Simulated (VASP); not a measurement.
Pb, 1 atom in the cell. It takes space group Fm-3m (No. 225, cubic). Conventional cell: a = 4.930 Å, b = 4.930 Å, c = 4.930 Å, α = 90.00°, β = 90.00°, γ = 90.00°. Pb (site symmetry m-3m) has 12 Pb at 3.49 Å within 4.6 Å. 

```yaml
Program: VASP 6.6.1
Task: single point
Functional: revPBE
Dispersion: D3(BJ)
Potentials_or_basis: VASP PAW PBE potentials, release 64 (Pb_d)
Cutoff: 500 eV
k_mesh: 6 × 6 × 6
Occupations: gaussian, width 0.1 eV
Spin: no spin polarisation
Dipole_correction: no
Further_INCAR_settings: ALGO = Normal; EDIFF = 1e-06; NBANDS = 13
```

Potentials or basis: VASP PAW PBE potentials, release 64 (Pb_d).

Launch:

```bash
$ cat potpaw_PBE.64/Pb_d/POTCAR > POTCAR
$ mpirun -np 1 vasp_std > vasp.out
```

Hardware: 1 thread of Intel Xeon 8481C, on a shared host.

Q: Estimate the wall time of this run.

A: Run time: 6.9 s on 1 thread of Intel Xeon 8481C, on a shared host, peak memory 0.16 GiB. Counts: scf iterations 11, k points 16.
